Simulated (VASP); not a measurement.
CsAgAs, 6 atoms in the cell. The structure is hexagonal, space group P6_3/mmc (No. 194). The conventional cell has a = 4.459 Å, b = 4.459 Å, c = 11.731 Å, α = 90.00°, β = 90.00°, γ = 120.00°. Cs (site symmetry -3m) has 6 As at 3.90 Å and 6 Ag at 3.90 Å and 6 Cs at 4.46 Å within 5.1 Å. Within 3.4 Å of Ag (site symmetry -6m2) lie 3 As at 2.57 Å. Within 3.4 Å of As (site symmetry -6m2) lie 3 Ag at 2.57 Å. 

| Item | Value |
| --- | --- |
| Program | VASP 6.6.1 |
| Task | single point |
| Functional | PBE |
| Potentials or basis | VASP PAW PBE potentials, release 64 (Cs_sv, Ag, As) |
| Cutoff | 520 eV |
| k mesh | 12 × 12 × 4 |
| Occupations | gaussian, width 0.1 eV |
| Spin | no spin polarisation |
| Dipole correction | no |
| Further INCAR settings | ALGO = Fast; EDIFF = 1e-06; NBANDS = 34 |

Potentials or basis: VASP PAW PBE potentials, release 64 (Cs_sv, Ag, As).

The run is started by

```console
$ cat potpaw_PBE.64/Cs_sv/POTCAR potpaw_PBE.64/Ag/POTCAR potpaw_PBE.64/As/POTCAR > POTCAR
$ mpirun -np 1 vasp_std > vasp.out
```

Hardware: 1 thread of Intel(R) Xeon(R) 6975P-C (Granite Rapids), with other jobs on the host.

Estimate the wall time of this run.

It took 3.7 min on 1 thread of Intel(R) Xeon(R) 6975P-C (Granite Rapids) (shared host), peak memory 0.58 GiB. Counts: scf iterations 15, k points 57.
